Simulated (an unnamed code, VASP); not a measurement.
**Al24H3NO36 in VASP and in the unnamed code**

```
Al O N H
1.0
     9.51800    0.00000    0.00000
    -4.75900    8.24283    0.00000
     0.00000    0.00000   21.50635
Al O N H
24 36 1 3
Direct
  0.00000 0.00000 0.21692
  0.33636 0.16462 0.30044
  0.99466 0.99721 0.35207
  0.33333 0.16667 0.11625
  0.16667 0.33333 0.19418
  0.16587 0.33726 0.31612
  0.00000 0.50000 0.21692
  0.33417 0.66519 0.30569
  0.99747 0.50064 0.36288
  0.33333 0.66667 0.11625
  0.16667 0.83333 0.19418
  0.16581 0.83329 0.31808
  0.50000 0.00000 0.21692
  0.83207 0.16784 0.30594
  0.50062 0.00062 0.36309
  0.83333 0.16667 0.11625
  0.66667 0.33333 0.19418
  0.66349 0.33549 0.31743
  0.50000 0.50000 0.21692
  0.82662 0.66337 0.30536
  0.51723 0.51916 0.39228
  0.83333 0.66667 0.11625
  0.66667 0.83333 0.19418
  0.66192 0.82838 0.31732
  0.15312 0.00000 0.15521
  0.00000 0.15312 0.15521
  0.34688 0.34688 0.15521
  0.49138 0.17421 0.35802
  0.33230 0.32861 0.36181
  0.18127 0.01176 0.35746
  0.00982 0.33431 0.25815
  0.16600 0.17653 0.25921
  0.32028 0.48474 0.25818
  0.15312 0.50000 0.15521
  0.00000 0.65312 0.15521
  0.34688 0.84688 0.15521
  0.49215 0.66946 0.35699
  0.32459 0.82075 0.35907
  0.17799 0.50496 0.35924
  0.01005 0.83740 0.25996
  0.16430 0.67656 0.25861
  0.32199 0.98679 0.25725
  0.65312 0.00000 0.15521
  0.50000 0.15312 0.15521
  0.84688 0.34688 0.15521
  0.99892 0.17803 0.35887
  0.82188 0.31997 0.35917
  0.68008 0.00412 0.35891
  0.50965 0.33205 0.25665
  0.66417 0.17587 0.25855
  0.82283 0.48870 0.25812
  0.65312 0.50000 0.15521
  0.50000 0.65312 0.15521
  0.84688 0.84688 0.15521
  0.99338 0.67645 0.35925
  0.82023 0.81655 0.35916
  0.67362 0.50450 0.35682
  0.51126 0.83534 0.25811
  0.66662 0.67996 0.25586
  0.82834 0.99139 0.26032
  0.49327 0.48778 0.47558
  0.29224 0.25844 0.39837
  0.44667 0.54435 0.50138
  0.58127 0.48364 0.50087
```

Alike in both runs: task single point; functional RPBE; k mesh 1 × 1 × 1; occupations gaussian, width 0.03 eV; no spin polarisation.

```csv
,VASP,unnamed code
version,VASP 6.6.1,unnamed code
potentials or method,"VASP PAW PBE potentials, release 64 (Al, O, N, H)","scalar-relativistic, plane waves, PAW"
plane-wave cutoff (eV),520,420
valence electrons in the cell,296,296
```

```tsv
	VASP	unnamed code	unnamed code less VASP
rms of the force components (eV/Å)	1.145	1.144	-0.0006
```

VASP's potentials were made for PBE, not for RPBE. The functional is the same, so the differences come from potentials, cutoffs and numerics.

Run times:

- unnamed code: 2.2 s of wall time on 1 NVIDIA H100 GPU, with 4 threads of an AMD EPYC 7R13 (Zen 3).

Each time is that of a single run on a shared host, so it is rough. A run may also have computed things that aren't shown. The unnamed code was a development build. These times show the scale of the cost.
